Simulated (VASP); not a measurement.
Runs of VASP 6.6.1 on InP. The structure is that of space group F-43m (No. 216), or close to it. The cells are those of the table. 

```csv
cell,pressure (GPa),moment (μB)
"a = 4.261 Å, angles 60.0°, 2 atoms",-3.7,0.00
"a = 4.219 Å, angles 60.0°, 2 atoms",(a),0.00
"a = 4.303 Å, angles 60.0°, 2 atoms",-5.1,0.00
"a = 4.177 Å, angles 60.0°, 2 atoms",-0.2,0.00
```

Alike in all rows: task single point; level r2SCAN; potentials or basis VASP PAW PBE potentials, release 64 (In_d, P); spin non-collinear, zero start, SOC; k mesh 8 × 8 × 8; cutoff (eV) 520; smearing fermi-dirac 0.02 eV.

Task: Fill in the values left out.

Result: (a) -2.1.

Caveats: the PAW data sets were made with another functional, which shifts forces and pressure a little; the cell stands under tension (at least some runs).

Cost: 4 timed runs behind this (r2SCAN single point with spin-orbit coupling; inputs of 2 atoms) took 14 to 18 min of wall time each, on one MPI rank of Intel Xeon 8259CL. Launch command: `mpirun -np 1 vasp_ncl > vasp.out`. The hosts were shared with other jobs.
